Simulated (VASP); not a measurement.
# YB (Cmcm) in VASP: single point with PBE

Aim: the single point of YB with PBE.

Everything below comes from runs of VASP 6.6.1. Logs are shortened: lines on timing, memory, paths and dates and some standing lists are left out, and cuts for length are marked.

## Step 1: The cell of the first run

Symmetry: Cmcm, No. 63, orthorhombic system. Conventional cell: a = 3.568 Å, b = 12.882 Å, c = 3.193 Å, α = 90.00°, β = 90.00°, γ = 90.00°. Within 3.4 Å of Y (site symmetry m2m) lie 6 B at 2.61 to 2.73 Å and 2 Y at 3.19 Å. Within 2.3 Å of B (site symmetry m2m) lie 2 B at 1.70 Å.

## Step 2: Single point, PBE

The input, INCAR:

```
PREC = Accurate
ENCUT = 500
EDIFF = 1E-6
ISMEAR = 0
SIGMA = 0.1
LREAL = F
LASPH = T
NELM = 120
ALGO = Normal
ISIF = 2
LWAVE = F
LCHARG = F
GGA = PE
NBANDS = 22
GGA_COMPAT = F
```

The input, KPOINTS:

```
regular mesh
0
Gamma
  6 6 6
```

The input, POSCAR:

```
YB
1.0
    1.7841086454     -6.4407881196      0.0000000000
    1.7841086454      6.4407881196      0.0000000000
    0.0000000000      0.0000000000      3.1925509858
Y B
2 2
Direct
    0.8752005133      0.1247994867      0.7500000000
    0.1247994867      0.8752005133      0.2500000000
    0.5231101736      0.4768898264      0.7500000000
    0.4768898264      0.5231101736      0.2500000000
```

Potentials or basis: VASP PAW PBE potentials, release 64 (Y_sv, B).

Started as:

```bash
cat potpaw_PBE.64/Y_sv/POTCAR potpaw_PBE.64/B/POTCAR > POTCAR
mpirun -np 1 vasp_std > vasp.out
```

OUTCAR:

```text
PREC = Accurate
   ENCUT = 500
   EDIFF = 1E-6
   ISMEAR = 0
   LREAL = F
   LASPH = T
   NELM = 120
   ISIF = 2
   GGA = PE

 ion  position               nearest neighbor table
   1  0.875  0.125  0.750-   3 2.61   3 2.61   4 2.73   4 2.73   4 2.73   4 2.73   2 3.59   2 3.59
                             2 4.02   2 4.02   2 4.02   2 4.02
   2  0.125  0.875  0.250-   4 2.61   4 2.61   3 2.73   3 2.73   3 2.73   3 2.73   1 3.59   1 3.59
                             1 4.02   1 4.02   1 4.02   1 4.02
   3  0.523  0.477  0.750-   4 1.70   4 1.70   1 2.61   1 2.61   2 2.73   2 2.73   2 2.73   2 2.73

   4  0.477  0.523  0.250-   3 1.70   3 1.70   2 2.61   2 2.61   1 2.73   1 2.73   1 2.73   1 2.73

  LATTYP: Found a base centered orthorhombic cell.
 ALAT       =     3.5682172908
 B/A-ratio  =     3.6100873880
 C/A-ratio  =     0.8947187701

  Lattice vectors:

 A1 = (   1.7841086454,  -6.4407881196,   0.0000000000)
 A2 = (   1.7841086454,   6.4407881196,   0.0000000000)
 A3 = (   0.0000000000,   0.0000000000,   3.1925509858)

Analysis of symmetry for initial positions (statically):
=====================================================================
 Subroutine PRICEL returns:
 Original cell was already a primitive cell.

 Routine SETGRP: Setting up the symmetry group for a
 base centered orthorhombic supercell.

 Subroutine GETGRP returns: Found  8 space group operations
 (whereof  4 operations were pure point group operations)
 out of a pool of  8 trial point group operations.

The static configuration has the point symmetry C_2h.
 The point group associated with its full space group is D_2h.

Analysis of symmetry for dynamics (positions and initial velocities):
=====================================================================
 Subroutine PRICEL returns:
 Original cell was already a primitive cell.

 Routine SETGRP: Setting up the symmetry group for a
 base centered orthorhombic supercell.

 Subroutine GETGRP returns: Found  8 space group operations
 (whereof  4 operations were pure point group operations)
 out of a pool of  8 trial point group operations.

The dynamic configuration has the point symmetry C_2h.
 The point group associated with its full space group is D_2h.

 Subroutine INISYM returns: Found  8 space group operations
 (whereof  4 operations are pure point group operations),
 and found     1 'primitive' translations

----------------------------------------------------------------------------------------

                                     Primitive cell

  volume of cell :      73.3716

  direct lattice vectors                    reciprocal lattice vectors
     1.784108645 -6.440788120  0.000000000     0.280251991 -0.077630251  0.000000000
     1.784108645  6.440788120  0.000000000     0.280251991  0.077630251  0.000000000
     0.000000000  0.000000000  3.192550986     0.000000000  0.000000000  0.313229140

  length of vectors
     6.683322172  6.683322172  3.192550986     0.290805148  0.290805148  0.313229140

  position of ions in fractional coordinates (direct lattice)
     0.875200513  0.124799487  0.750000000
     0.124799487  0.875200513  0.250000000
     0.523110174  0.476889826  0.750000000
     0.476889826  0.523110174  0.250000000

  ion indices of the primitive-cell ions
   primitive index   ion index
                 1           1
                 2           2
                 3           3
                 4           4

----------------------------------------------------------------------------------------

 KPOINTS: regular mesh

Automatic generation of k-mesh.
 Grid dimensions read from file:
 generate k-points for:    6    6    6

 Generating k-lattice:

  Cartesian coordinates                     Fractional coordinates (reciprocal lattice)
     0.046708665 -0.012938375  0.000000000     0.166666667  0.000000000  0.000000000
     0.046708665  0.012938375  0.000000000     0.000000000  0.166666667  0.000000000
     0.000000000  0.000000000  0.052204857     0.000000000  0.000000000  0.166666667

  Length of vectors
     0.048467525  0.048467525  0.052204857

  Shift w.r.t. Gamma in fractional coordinates (k-lattice)
     0.000000000  0.000000000  0.000000000

 Subroutine IBZKPT returns following result:
 ===========================================

 Found     52 irreducible k-points:

 Following reciprocal coordinates:
            Coordinates               Weight
  0.000000  0.000000  0.000000      1.000000
  0.166667  0.000000  0.000000      4.000000
  0.333333  0.000000  0.000000      4.000000
  0.500000  0.000000  0.000000      2.000000
  0.166667  0.166667  0.000000      2.000000
  0.333333  0.166667  0.000000      4.000000
[... 16 lines left out ...]
  0.333333  0.333333  0.166667      4.000000
  0.500000  0.333333  0.166667      8.000000
 [... further k-points ...]
   k-points           NKPTS =     52   k-points in BZ     NKDIM =     52   number of bands    NBANDS=     22
   number of dos      NEDOS =    301   number of ions     NIONS =      4
   total plane-waves  NPLWV =  60000
   dimension x,y,z NGX =    50 NGY =   50 NGZ =   24
   dimension x,y,z NGXF=   100 NGYF=  100 NGZF=   48
   ions per type =               2   2
   NGX,Y,Z   is equivalent  to a cutoff of  12.44, 12.44, 12.50 a.u.
   NGXF,Y,Z  is equivalent  to a cutoff of  24.87, 24.87, 25.00 a.u.
 SYSTEM =  unknown system
   PREC   = accura    normal or accurate (medium, high low for compatibility)
   ISTART =      0    job   : 0-new  1-cont  2-samecut
   ICHARG =      2    charge: 1-file 2-atom 10-const
   ISPIN  =      1    spin polarized calculation?
   LNONCOLLINEAR =      F non collinear calculations
   LSORBIT =      F    spin-orbit coupling
   LASPH  =      T    aspherical Exc in radial PAW
   ENCUT  =  500.0 eV  36.75 Ry    6.06 a.u.  12.19 12.19  5.82*2*pi/ulx,y,z
   NELM   =    120;   NELMIN=  2; NELMDL= -5     # of ELM steps
   EDIFF  = 0.1E-05   stopping-criterion for ELM
   LREAL  =      F    real-space projection
   EDIFFG = 0.1E-04   stopping-criterion for IOM
   NSW    =      0    number of steps for IOM
   IBRION =     -1    ionic relax: 0-MD 1-quasi-New 2-CG
   NFREE  =      0    steps in history (QN), initial steepest desc. (CG)
   ISIF   =      2    stress and relaxation
   ISYM   =      2    0-nonsym 1-usesym 2-fastsym
   POTIM  = 0.5000    time-step for ionic-motion
   TEBEG  =    0.0;   TEEND  =   0.0 temperature during run
   PSTRESS=    0.0 pullay stress
   NELECT =      28.0000    total number of electrons
   NUPDOWN=      -1.0000    fix difference up-down
   EMIN   =  10.00;   EMAX   =-10.00  energy-range for DOS
   EFERMI =   0.00;   METHOD = LEGACY
   ISMEAR =     0;   SIGMA  =   0.10  broadening in eV -4-tet -1-fermi 0-gaus
   EFERMI_NEDOS =   21; number of points for ismear=-14 and -15
   IALGO  =     38    algorithm
   IMIX   =      4    mixing-type and parameters
     AMIX     =   0.40;   BMIX     =  1.00
     AMIX_MAG =   1.60;   BMIX_MAG =  1.00
  volume/ion in A,a.u.               =      18.34       123.78
  Fermi-wavevector in a.u.,A,eV,Ry     =   1.187458  2.243970 19.184972  1.410056
  Thomas-Fermi vector in A             =   2.323609
   LORBIT       =      0    0 simple, 1 ext, 2 COOP (PROOUT), +10 PAW based schemes
   GGA     = PE    functional components
   LHFCALC =     F    Hartree Fock is set to
   AEXX    =    0.0000 exact exchange contribution
   IVDW    =     0    specifies the selected vdW correction
   LEPSILON=     F    determine dielectric tensor
   LRPA    =     F    only Hartree local field effects (RPA)
 non-spin polarized calculation
 Gauss-broadening in eV      SIGMA  =   0.10
  energy-cutoff  :      500.00
  volume of cell :       73.37
 maximum number of plane-waves:      1888
 NGX is ok and might be reduce to    50

 number of electron      28.0000000 magnetization

 Free energy of the ion-electron system (eV)
  ---------------------------------------------------
  ext. energy  EPLUGINS =         0.00000000
  ---------------------------------------------------
  free energy    TOTEN  =       -27.92351560 eV

  energy without entropy =      -27.90358196  energy(sigma->0) =      -27.91354878

 E-fermi :   3.8674     XC(G=0): -10.1762

 val. band max:        3.8626582856   @ k =   0.5000   0.0000   0.1667
 cond. band min:       3.8693363878   @ k =   0.3333   0.0000   0.1667
 fundamental gap:      0.0066781022
 Fermi energy:         3.8673831851

 k-point     1 :       0.0000    0.0000    0.0000
  band No.  band energies     occupation
      1     -38.3494      2.00000
      2     -38.3153      2.00000
      3     -18.6134      2.00000
      4     -18.2347      2.00000
      5     -18.2102      2.00000
      6     -18.1875      2.00000
[... 14 lines left out ...]
     21       9.2993      0.00000
     22       9.4251      0.00000

 k-point     2 :       0.1667    0.0000    0.0000
  band No.  band energies     occupation
      1     -38.3418      2.00000
      2     -38.3101      2.00000
      3     -18.5829      2.00000
      4     -18.3438      2.00000
      5     -18.3055      2.00000
      6     -18.1836      2.00000
[... 14 lines left out ...]
     21       9.4945      0.00000
     22       9.6888      0.00000

 k-point     3 :       0.3333    0.0000    0.0000
  band No.  band energies     occupation
      1     -38.3264      2.00000
      2     -38.2999      2.00000
      3     -18.5546      2.00000
      4     -18.5275      2.00000
      5     -18.4659      2.00000
      6     -18.1935      2.00000
[... 14 lines left out ...]
     21       9.0117      0.00000
     22       9.3381      0.00000
[... 476 lines left out ...]
 k-point    23 :       0.3333    0.3333    0.1667
  band No.  band energies     occupation
      1     -38.2997      2.00000
      2     -38.2836      2.00000
      3     -18.5446      2.00000
      4     -18.4465      2.00000
      5     -18.4141      2.00000
      6     -18.2572      2.00000
[... 14 lines left out ...]
     21       8.5341      0.00000
     22       9.0034      0.00000

 k-point    24 :       0.5000    0.3333    0.1667
  band No.  band energies     occupation
      1     -38.3116      2.00000
      2     -38.2969      2.00000
      3     -18.4787      2.00000
      4     -18.3241      2.00000
      5     -18.2925      2.00000
      6     -18.2578      2.00000
[... 14 lines left out ...]
     21       8.7020      0.00000
     22       9.2799      0.00000

 [... further k-points ...]
[... 5 lines left out ...]
  --------------------------------------------------------------------------------------
  -------------------------------------------------------------------------------------
  Total       -0.0416984     -0.0085009      0.0075202      0.0000000      0.0000000      0.0000000
  in kB       -0.9105453     -0.1856290      0.1642138      0.0000000      0.0000000      0.0000000
  external PRESSURE =      -0.3106535 kB  Pullay stress =       0.0000000 kB

 VOLUME and BASIS-vectors are now :
 -----------------------------------------------------------------------------
  energy-cutoff  :      500.00
  volume of cell :       73.37
      direct lattice vectors                 reciprocal lattice vectors
     1.784108645 -6.440788120  0.000000000     0.280251991 -0.077630251  0.000000000
     1.784108645  6.440788120  0.000000000     0.280251991  0.077630251  0.000000000
     0.000000000  0.000000000  3.192550986     0.000000000  0.000000000  0.313229140

 POSITION                                       TOTAL-FORCE (eV/Angst)
 -----------------------------------------------------------------------------------
      1.78411     -4.83317      2.39441         0.000000     -0.011837     -0.000000
      1.78411      4.83317      0.79814         0.000000      0.011837     -0.000000
      1.78411     -0.29770      2.39441         0.000000     -0.008121     -0.000000
      1.78411      0.29770      0.79814         0.000000      0.008121      0.000000
 -----------------------------------------------------------------------------------
    total drift:                               -0.000000     -0.000000      0.000000

  FREE ENERGIE OF THE ION-ELECTRON SYSTEM (eV)
  ---------------------------------------------------
  free  energy   TOTEN  =       -27.9235156017 eV

  energy  without entropy=      -27.9035819619  energy(sigma->0) =      -27.91354878
```

It took 3.2 min on 1 thread of Intel Xeon (Emerald Rapids), shared host; peak memory 0.29 GiB.

What came out:

```yaml
Free_energy: -27.9235 eV
Pressure: 0.0 GPa
Largest_force: 0.012 eV/Å
Band_gap_on_the_k_mesh: zero (bands 14 and 15 overlap by 0.77 eV)
```

Forces on the atoms (eV/Å):
```
Y    0.000 -0.012  0.000
Y    0.000  0.012  0.000
B    0.000 -0.008  0.000
B    0.000  0.008  0.000
```

Levels at points of the mesh, in eV from the Fermi level:
```
           k point  band 11  band 12  band 13  band 14  band 15  band 16  band 17  band 18
(0.00, 0.00, 0.00)    -2.62    -2.43    -2.16    -0.64     0.12     0.56     3.20     3.75
(0.50, 0.00, 0.00)    -2.69    -2.66    -1.28    -0.33    -0.32     0.78     3.49     3.90
(0.50, 0.50, 0.00)    -2.62    -2.22    -1.06    -0.74    -0.37    -0.32     4.58     4.62
(0.00, 0.00, 0.50)    -1.50    -1.50    -0.36    -0.36    -0.16    -0.16     2.80     2.80
(0.50, 0.00, 0.50)    -2.38    -2.38    -2.04    -2.04     1.36     1.36     3.57     3.57
(0.50, 0.50, 0.50)    -1.47    -1.47    -0.24    -0.24    -0.22    -0.22     2.36     2.36
```
